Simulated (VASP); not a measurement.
# CuAt (P6_3mc) in VASP: notebook

Runs on CuAt. Level: PBEsol. Tasks: single point, relaxation of shape and atoms at fixed volume.

Everything below comes from runs of VASP 6.6.1. Logs are shortened: lines on timing, memory, paths and dates and some standing lists are left out, and cuts for length are marked.

**1. The cell of the first run**

Symmetry: P6_3mc, No. 186, hexagonal system. The conventional cell has a = 4.619 Å, b = 4.619 Å, c = 7.598 Å, α = 90.00°, β = 90.00°, γ = 120.00°. Within 3.7 Å of Cu (site symmetry 3m) lie 4 At at 2.81 to 2.93 Å. At (site symmetry 3m) has 4 Cu at 2.81 to 2.93 Å within 3.7 Å.

**2. Single point, PBEsol**

Contents of INCAR:

```
SYSTEM = CuAt
  ALGO = Fast
  EDIFF = 1E-6
  ENCUT = 520
  GGA = PS
  ISIF = 2
  ISMEAR = 0
  LASPH = .TRUE.
  LCHARG = .FALSE.
  LREAL = .FALSE.
  LWAVE = .FALSE.
  NBANDS = 26
  NELM = 60
  PREC = Accurate
  SIGMA = 0.05
```

Contents of KPOINTS:

```
k-points
0
G
  6 6 4
  0 0 0
```

Contents of POSCAR:

```
CuAt
1.0
    4.6187211427      0.0000000000      0.0000000000
   -2.3093605714      3.9999298426      0.0000000000
    0.0000000000      0.0000000000      7.5978494722
Cu At
2 2
Direct
    0.3333333333      0.6666666667      0.0000000000
    0.6666666667      0.3333333333      0.5000000000
    0.3333333333      0.6666666667      0.3850000000
    0.6666666667      0.3333333333      0.8850000000
```

Potentials or basis: VASP PAW PBE potentials, release 64 (Cu, At).

Command:

```sh
cat potpaw_PBE.64/Cu/POTCAR potpaw_PBE.64/At/POTCAR > POTCAR
mpirun -np 1 vasp_std > vasp.out
```

OUTCAR:

```text
SYSTEM = CuAt
   EDIFF = 1E-6
   ENCUT = 520
   GGA = PS
   ISIF = 2
   ISMEAR = 0
   LASPH = .TRUE.
   LREAL = .FALSE.
   NELM = 60
   PREC = Accurate

 ion  position               nearest neighbor table
   1  0.333  0.667  0.000-   4 2.81   4 2.81   4 2.81   3 2.93
   2  0.667  0.333  0.500-   3 2.81   3 2.81   3 2.81   4 2.93
   3  0.333  0.667  0.385-   2 2.81   2 2.81   2 2.81   1 2.93
   4  0.667  0.333  0.885-   1 2.81   1 2.81   1 2.81   2 2.93

  LATTYP: Found a hexagonal cell.
 ALAT       =     4.6187211427
 C/A-ratio  =     1.6450115167

  Lattice vectors:

 A1 = (   4.6187211427,   0.0000000000,   0.0000000000)
 A2 = (  -2.3093605714,   3.9999298426,   0.0000000000)
 A3 = (   0.0000000000,   0.0000000000,   7.5978494722)

Analysis of symmetry for initial positions (statically):
=====================================================================
 Subroutine PRICEL returns:
 Original cell was already a primitive cell.

 Routine SETGRP: Setting up the symmetry group for a
 hexagonal supercell.

 Subroutine GETGRP returns: Found 12 space group operations
 (whereof  6 operations were pure point group operations)
 out of a pool of 24 trial point group operations.

The static configuration has the point symmetry C_3v.
 The point group associated with its full space group is C_6v.

Analysis of symmetry for dynamics (positions and initial velocities):
=====================================================================
 Subroutine PRICEL returns:
 Original cell was already a primitive cell.

 Routine SETGRP: Setting up the symmetry group for a
 hexagonal supercell.

 Subroutine GETGRP returns: Found 12 space group operations
 (whereof  6 operations were pure point group operations)
 out of a pool of 24 trial point group operations.

The dynamic configuration has the point symmetry C_3v.
 The point group associated with its full space group is C_6v.

 Subroutine INISYM returns: Found 12 space group operations
 (whereof  6 operations are pure point group operations),
 and found     1 'primitive' translations

----------------------------------------------------------------------------------------

                                     Primitive cell

  volume of cell :     140.3669

  direct lattice vectors                    reciprocal lattice vectors
     4.618721143  0.000000000  0.000000000     0.216510148  0.125002192  0.000000000
    -2.309360571  3.999929843  0.000000000     0.000000000  0.250004385  0.000000000
     0.000000000  0.000000000  7.597849472     0.000000000  0.000000000  0.131616190

  length of vectors
     4.618721143  4.618721143  7.597849472     0.250004385  0.250004385  0.131616190

  position of ions in fractional coordinates (direct lattice)
     0.333333333  0.666666667  0.000000000
     0.666666667  0.333333333  0.500000000
     0.333333333  0.666666667  0.385000000
     0.666666667  0.333333333  0.885000000

  ion indices of the primitive-cell ions
   primitive index   ion index
                 1           1
                 2           2
                 3           3
                 4           4

----------------------------------------------------------------------------------------

 KPOINTS: k-points

Automatic generation of k-mesh.
 Grid dimensions read from file:
 generate k-points for:    6    6    4

 Generating k-lattice:

  Cartesian coordinates                     Fractional coordinates (reciprocal lattice)
     0.036085025  0.020833699  0.000000000     0.166666667  0.000000000  0.000000000
     0.000000000  0.041667397  0.000000000     0.000000000  0.166666667  0.000000000
     0.000000000  0.000000000  0.032904048     0.000000000  0.000000000  0.250000000

  Length of vectors
     0.041667397  0.041667397  0.032904048

  Shift w.r.t. Gamma in fractional coordinates (k-lattice)
     0.000000000  0.000000000  0.000000000

 Subroutine IBZKPT returns following result:
 ===========================================

 Found     21 irreducible k-points:

 Following reciprocal coordinates:
            Coordinates               Weight
[... 46 lines left out ...]
 cond. band min:       3.5471425457   @ k =   0.0000   0.0000   0.2500
 fundamental gap:      0.8373193760
 Fermi energy:         2.7189349457

 k-point     1 :       0.0000    0.0000    0.0000
  band No.  band energies     occupation
      1     -12.5348      2.00000
      2     -12.3156      2.00000
      3      -1.7822      2.00000
      4      -0.2283      2.00000
      5      -0.2283      2.00000
      6      -0.1810      2.00000
[... 18 lines left out ...]
     25       8.4638      0.00000
     26       9.6814      0.00000

 k-point     2 :       0.1667    0.0000    0.0000
  band No.  band energies     occupation
      1     -12.4845      2.00000
      2     -12.2893      2.00000
      3      -1.6519      2.00000
      4      -0.6538      2.00000
      5      -0.5577      2.00000
      6      -0.2613      2.00000
[... 18 lines left out ...]
     25       8.9714      0.00000
     26       9.1475      0.00000

 k-point     3 :       0.3333    0.0000    0.0000
  band No.  band energies     occupation
      1     -12.3728      2.00000
      2     -12.2432      2.00000
      3      -1.6117      2.00000
      4      -1.3061      2.00000
      5      -0.9381      2.00000
      6      -0.3077      2.00000
[... 18 lines left out ...]
     25       9.2177      0.00000
     26       9.4497      0.00000

 k-point     4 :       0.5000    0.0000    0.0000
  band No.  band energies     occupation
      1     -12.3038      2.00000
      2     -12.2310      2.00000
      3      -1.8530      2.00000
      4      -1.5661      2.00000
      5      -0.7038      2.00000
      6      -0.3288      2.00000
[... 18 lines left out ...]
     25       9.6223      0.00000
     26      10.6699      0.00000
[... 409 lines left out ...]
      1     -12.3289      2.00000
      2     -12.3289      2.00000
      3      -1.4893      2.00000
      4      -1.4893      2.00000
      5      -0.3901      2.00000
      6      -0.3901      2.00000
[... 18 lines left out ...]
     25       9.0526      0.00000
     26       9.0526      0.00000

 k-point    20 :       0.3333    0.1667    0.5000
  band No.  band energies     occupation
      1     -12.2673      2.00000
      2     -12.2673      2.00000
      3      -1.7821      2.00000
      4      -1.7821      2.00000
      5      -0.5414      2.00000
      6      -0.5414      2.00000
[... 18 lines left out ...]
     25       9.3780      0.00000
     26       9.3780      0.00000

 k-point    21 :       0.3333    0.3333    0.5000
  band No.  band energies     occupation
      1     -12.2466      2.00000
      2     -12.2466      2.00000
      3      -1.7271      2.00000
      4      -1.7271      2.00000
      5      -0.8407      2.00000
      6      -0.8407      2.00000
[... 18 lines left out ...]
     25       9.6717      0.00000
     26       9.6855      0.00000

------------------------ aborting loop because EDIFF is reached ----------------------------------------

  FORCE on cell =-STRESS in cart. coord.  units (eV):
  Direction    XX          YY          ZZ          XY          YZ          ZX
  --------------------------------------------------------------------------------------
  -------------------------------------------------------------------------------------
  Total       -4.2519130     -4.2519130     -4.2385721      0.0000000     -0.0000000     -0.0000000
  in kB      -48.5322193    -48.5322193    -48.3799431      0.0000000     -0.0000000     -0.0000000
  external PRESSURE =     -48.4814606 kB  Pullay stress =       0.0000000 kB

 VOLUME and BASIS-vectors are now :
 -----------------------------------------------------------------------------
  energy-cutoff  :      520.00
  volume of cell :      140.37
      direct lattice vectors                 reciprocal lattice vectors
     4.618721143  0.000000000  0.000000000     0.216510148  0.125002192  0.000000000
    -2.309360571  3.999929843  0.000000000     0.000000000  0.250004385  0.000000000
     0.000000000  0.000000000  7.597849472     0.000000000  0.000000000  0.131616190

 POSITION                                       TOTAL-FORCE (eV/Angst)
 -----------------------------------------------------------------------------------
     -0.00000      2.66662      0.00000        -0.000000      0.000000      0.040107
      2.30936      1.33331      3.79892         0.000000     -0.000000      0.040107
     -0.00000      2.66662      2.92517         0.000000      0.000000     -0.040107
      2.30936      1.33331      6.72410         0.000000     -0.000000     -0.040107
 -----------------------------------------------------------------------------------
    total drift:                               -0.000000      0.000000     -0.000804

  FREE ENERGIE OF THE ION-ELECTRON SYSTEM (eV)
  ---------------------------------------------------
  free  energy   TOTEN  =       -11.4722107592 eV

  energy  without entropy=      -11.4716660161  energy(sigma->0) =      -11.47193839
```

Run time: 85 s. Hardware: 1 thread of Intel Xeon Platinum 8488C (Sapphire Rapids), shared host; peak memory 0.29 GiB.

What came out:

```yaml
Free_energy: -11.4722 eV
Pressure: -4.8 GPa
Largest_force: 0.040 eV/Å
Band_gap_on_the_k_mesh: zero (filled and empty bands touch)
```

Forces on the atoms (eV/Å):
```
Cu   0.000  0.000  0.040
Cu   0.000  0.000  0.040
At   0.000  0.000 -0.040
At   0.000  0.000 -0.040
```

Levels at points of the mesh, in eV from the Fermi level:
| k point | band 14 | band 15 | band 16 | band 17 | band 18 | band 19 | band 20 | band 21 | band 22 | band 23 |
| --- | --- | --- | --- | --- | --- | --- | --- | --- | --- | --- |
| (0.00, 0.00, 0.00) | -0.49 | -0.49 | -0.23 | -0.03 | -0.01 | -0.01 | 1.24 | 4.80 | 4.80 | 4.93 |
| (0.50, 0.00, 0.00) | -1.41 | -1.28 | -1.16 | -0.77 | -0.62 | 2.18 | 2.43 | 3.99 | 5.09 | 5.48 |
| (0.00, 0.00, 0.50) | -1.12 | -0.26 | -0.26 | -0.26 | -0.26 | 1.36 | 1.36 | 4.83 | 4.83 | 5.14 |
| (0.50, 0.00, 0.50) | -1.42 | -0.91 | -0.91 | -0.91 | -0.91 | 2.08 | 2.08 | 3.78 | 3.78 | 6.78 |

Caveat: the cell stands under tension; the PAW data sets were made with another functional, which shifts forces and pressure a little; spin-orbit coupling is left out, which moves the levels of the heavy elements.

**3. Single point, PBEsol**

This run uses another cell than the first one, of 29.20 Å³/atom.

Contents of INCAR:

```
ALGO     = Normal         # electronic algorithm
EDIFF    = 1E-6           # SCF threshold, eV
ENCUT    = 520            # plane-wave cutoff, eV
GGA      = PS             # functional
ISIF     = 2              # what is computed and relaxed
ISMEAR   = 0              # smearing method
LASPH    = T              # aspherical terms in the spheres
LCHARG   = F              # write CHGCAR
LREAL    = F              # projectors in reciprocal space
LWAVE    = F              # write WAVECAR
NBANDS   = 26             # bands
NELM     = 80             # most SCF steps
PREC     = Accurate       # precision mode
SIGMA    = 0.05           # smearing width, eV
```

Contents of KPOINTS:

```
k-points
0
Gamma
  8 8 6
```

Contents of POSCAR:

```
CuAt
1.0
    4.3466926698      0.0000000000      0.0000000000
   -2.1733463349      3.7643462745      0.0000000000
    0.0000000000      0.0000000000      7.1375142476
Cu At
2 2
Direct
    0.3333333333      0.6666666667      0.0054657273
    0.6666666667      0.3333333333      0.5054657273
    0.3333333333      0.6666666667      0.3795342727
    0.6666666667      0.3333333333      0.8795342727
```

Potentials or basis: VASP PAW PBE potentials, release 64 (Cu, At).

Command:

```sh
cat potpaw_PBE.64/Cu/POTCAR potpaw_PBE.64/At/POTCAR > POTCAR
mpirun -np 1 vasp_std > vasp.out
```

Wall time 77 s (1 thread of Intel Xeon Platinum 8488C (Sapphire Rapids), shared host); peak memory 0.29 GiB.

The run converged. Its results:

| Property | Result |
| --- | --- |
| Free energy | -11.9098 eV |
| Pressure | 0.5 GPa |
| Largest force | 0.008 eV/Å |

Forces on the atoms (eV/Å):
```
Cu   0.000  0.000  0.008
Cu   0.000  0.000  0.008
At   0.000  0.000 -0.008
At   0.000  0.000 -0.008
```

Levels at points of the mesh, in eV from the Fermi level:
```csv
k point,band 16,band 17,band 18,band 19,band 20,band 21
"(0.00, 0.00, 0.00)",-0.12,-0.03,-0.03,0.00,1.33,4.63
"(0.50, 0.00, 0.00)",-1.79,-1.22,-0.83,2.28,2.37,3.85
"(0.00, 0.00, 0.50)",-0.46,-0.46,-0.46,1.59,1.59,5.07
"(0.50, 0.00, 0.50)",-1.37,-1.36,-1.36,1.97,1.97,3.69
```

Caveat: the PAW data sets were made with another functional, which shifts forces and pressure a little; spin-orbit coupling is left out, which moves the levels of the heavy elements.

**4. Single point, PBEsol**

This run uses another cell than the first one, of 29.15 Å³/atom.

Contents of INCAR:

```
PREC = Accurate ; ENCUT = 520
EDIFF = 1E-6 ; ISMEAR = 0
SIGMA = 0.05 ; LREAL = False
LASPH = True ; NELM = 100
ALGO = Normal ; ISIF = 2
LWAVE = False ; LCHARG = False
GGA = PS ; NBANDS = 26
```

Contents of KPOINTS:

```
Automatic mesh
0
Gamma
  8 8 6
```

Contents of POSCAR:

```
CuAt
1.0
    4.3442662533      0.0000000000      0.0000000000
   -2.1721331267      3.7622449362      0.0000000000
    0.0000000000      0.0000000000      7.1335299351
Cu At
2 2
Direct
    0.3333333333      0.6666666667      0.0054657273
    0.6666666667      0.3333333333      0.5054657273
    0.3333333333      0.6666666667      0.3795342727
    0.6666666667      0.3333333333      0.8795342727
```

Command:

```sh
cat potpaw_PBE.64/Cu/POTCAR potpaw_PBE.64/At/POTCAR > POTCAR
mpirun -np 1 vasp_std > vasp.out
```

It took 1.9 min on 1 thread of Intel Xeon Platinum 8488C (Sapphire Rapids), shared host; peak memory 0.29 GiB.

The run converged. Its results:

```
Free energy   : -11.9097 eV
Pressure      : 0.5 GPa
Largest force : 0.008 eV/Å
```

Forces on the atoms (eV/Å):
```
Cu   0.000  0.000  0.008
Cu   0.000  0.000  0.008
At   0.000  0.000 -0.008
At   0.000  0.000 -0.008
```

Levels at points of the mesh, in eV from the Fermi level:
| k point | band 16 | band 17 | band 18 | band 19 | band 20 | band 21 |
| --- | --- | --- | --- | --- | --- | --- |
| (0.00, 0.00, 0.00) | -0.13 | -0.03 | -0.03 | 0.00 | 1.33 | 4.63 |
| (0.50, 0.00, 0.00) | -1.79 | -1.23 | -0.83 | 2.27 | 2.37 | 3.85 |
| (0.00, 0.00, 0.50) | -0.46 | -0.46 | -0.46 | 1.59 | 1.59 | 5.06 |
| (0.50, 0.00, 0.50) | -1.38 | -1.36 | -1.36 | 1.96 | 1.96 | 3.69 |

Caveat: the PAW data sets were made with another functional, which shifts forces and pressure a little; spin-orbit coupling is left out, which moves the levels of the heavy elements.

**5. Relaxation of shape and atoms at fixed volume, PBEsol**

This run uses another cell than the first one, of 29.15 Å³/atom.

Contents of INCAR:

```
SYSTEM = CuAt
PREC = Accurate ; ENCUT = 600
EDIFF = 1E-6 ; ISMEAR = 0
SIGMA = 0.05 ; LREAL = .FALSE.
LASPH = .TRUE. ; NELM = 80
ALGO = Fast ; ISIF = 4
LWAVE = .FALSE. ; LCHARG = .FALSE.
GGA = PS ; IBRION = 2
NSW = 60 ; EDIFFG = -0.01
```

Contents of KPOINTS:

```
Automatic mesh
0
G
  8 8 6
  0 0 0
```

Contents of POSCAR:

```
CuAt
1.0
    4.3464098184      0.0000000000      0.0000000000
   -2.1732049092      3.7641013180      0.0000000000
    0.0000000000      0.0000000000      7.1264954328
Cu At
2 2
Direct
    0.3333333333      0.6666666667      0.0049142987
    0.6666666667      0.3333333333      0.5049142987
    0.3333333333      0.6666666667      0.3800857013
    0.6666666667      0.3333333333      0.8800857013
```

Command:

```sh
cat potpaw_PBE.64/Cu/POTCAR potpaw_PBE.64/At/POTCAR > POTCAR
mpirun -np 1 vasp_std > vasp.out
```

Wall time 7.2 min (1 thread of Intel Xeon Platinum 8488C (Sapphire Rapids), shared host); peak memory 0.35 GiB.

It converged, with:

```
Free energy                  : -11.9098 eV
Energy gained by relaxing    : 0.1 meV/atom
Ionic steps                  : 5
Pressure after relaxing      : 0.1 GPa
Largest force after relaxing : 0.004 eV/Å
```

Forces on the atoms (eV/Å):
```
Cu   0.000  0.000  0.004
Cu   0.000  0.000  0.004
At   0.000  0.000 -0.004
At   0.000  0.000 -0.004
```

The path:
| step | energy change (eV) | largest force (eV/Å) | pressure (GPa) | volume (Å³) |
| --- | --- | --- | --- | --- |
| 1 | 0.0000 | 0.0240 | 0.05 | 116.59 |
| 2 | -0.0001 | 0.0135 | 0.11 | 116.59 |
| 3 | -0.0001 | 0.0049 | 0.06 | 116.59 |
| 4 | -0.0002 | 0.0054 | 0.15 | 116.59 |
| 5 | -0.0002 | 0.0042 | 0.10 | 116.59 |

Final structure:
```
Cu At
1.0
     4.34339    0.00000    0.00000
    -2.17169    3.76149    0.00000
     0.00000    0.00000    7.13641
Cu At
2 2
Direct
  0.33333 0.66667 0.00558
  0.66667 0.33333 0.50558
  0.33333 0.66667 0.37942
  0.66667 0.33333 0.87942
```

Levels at points of the mesh, in eV from the Fermi level:
| k point | band 15 | band 16 | band 17 | band 18 | band 19 | band 20 | band 21 | band 22 |
| --- | --- | --- | --- | --- | --- | --- | --- | --- |
| (0.00, 0.00, 0.00) | -0.83 | -0.13 | -0.03 | -0.03 | 0.00 | 1.34 | 4.63 | 4.63 |
| (0.50, 0.00, 0.00) | -1.92 | -1.79 | -1.23 | -0.83 | 2.27 | 2.37 | 3.85 | 5.21 |
| (0.00, 0.00, 0.50) | -0.46 | -0.46 | -0.46 | -0.46 | 1.60 | 1.60 | 5.06 | 5.07 |
| (0.50, 0.00, 0.50) | -1.38 | -1.38 | -1.36 | -1.36 | 1.96 | 1.96 | 3.69 | 3.69 |

Caveat: the PAW data sets were made with another functional, which shifts forces and pressure a little; spin-orbit coupling is left out, which moves the levels of the heavy elements.

**6. Summary**

| task | cell | k mesh | cutoff (eV) | pressure (GPa) | largest force (eV/Å) |
| --- | --- | --- | --- | --- | --- |
| single point | a = 4.619, b = 4.619, c = 7.598 Å, angles 90.0, 90.0, 120.0°, 4 atoms, atomic positions A | 6 × 6 × 4 | 520 | -4.8 | 0.04 |
| single point | a = 4.347, b = 4.347, c = 7.138 Å, angles 90.0, 90.0, 120.0°, 4 atoms, atomic positions B | 8 × 8 × 6 | 520 | 0.5 | 0.01 |
| single point | a = 4.344, b = 4.344, c = 7.134 Å, angles 90.0, 90.0, 120.0°, 4 atoms, atomic positions B | 8 × 8 × 6 | 520 | 0.5 | 0.01 |
| relaxation of shape and atoms at fixed volume | relaxed from a = 4.346, b = 4.346, c = 7.126 Å, angles 90.0, 90.0, 120.0°, 4 atoms, atomic positions C | 8 × 8 × 6 | 600 | 0.1 | - |

Alike in all rows: level PBEsol; potentials or basis VASP PAW PBE potentials, release 64 (Cu, At); no spin polarisation; smearing gaussian 0.05 eV.

Caveats: the PAW data sets were made with another functional, which shifts forces and pressure a little; spin-orbit coupling is left out, which moves the levels of the heavy elements; the cell stands under tension (at least some runs).

Absolute energies hang on the potentials; compare differences alone.

The gap in the log of VASP goes by the Fermi energy; the results here count the filled bands.